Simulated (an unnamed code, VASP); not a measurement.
**Ta: VASP beside the unnamed code**

```xyz
1
Lattice="-1.6246 1.6246 1.7059 1.6246 -1.6246 1.7059 1.6246 1.6246 -1.7059" Properties=species:S:1:pos:R:3 pbc="T T T"
Ta    0.0000    0.0000    0.0000
```

Alike in both runs: task single point; functional r2SCAN; k mesh 22 × 22 × 22; occupations gaussian, width 0.15 eV; no spin polarisation.

```csv
,VASP,unnamed code
version,VASP 6.6.1,unnamed code
potentials or method,"VASP PAW PBE potentials, release 64 (Ta_pv)","scalar-relativistic, plane waves, PAW"
plane-wave cutoff (eV),520,500
valence electrons in the cell,11,13
```

```tsv
	VASP	unnamed code	unnamed code less VASP
gap on the k mesh at the Fermi level (eV)	none	none	-
pressure (GPa)	1.4	0.8	-0.66
traceless stress, the component that is largest in VASP (GPa)	-3.41	-3.42	-0.014
```

VASP's potentials were made for PBE, not for r2SCAN. A gap of «none» marks a metal or a gap that the smearing closes. The functional is the same, so the differences come from potentials, cutoffs and numerics. VASP's potentials hold 11 valence electrons a cell and the unnamed code's 13, so a difference there can come from the potentials and not from the codes.

Neither program's run includes spin-orbit coupling.

Run times:

|  | VASP | unnamed code |
| --- | --- | --- |
| wall time | not given | 21 s |
| run on | 1 core | 1 thread |
| processor | AMD EPYC 7R13 | Arm Neoverse V1 |
| launch command | `mpirun -np 1 vasp_std > vasp.out` | `dft run input.yaml --threads 1 --pin off --max-ram 2560MiB --backend cpu --events-out ev --progress --plain --runs-dir out` |

Each run was timed once on a host shared with other jobs, which can slow it. A run may also have computed things that aren't shown. The unnamed code was a development build. These times show the scale of the cost.
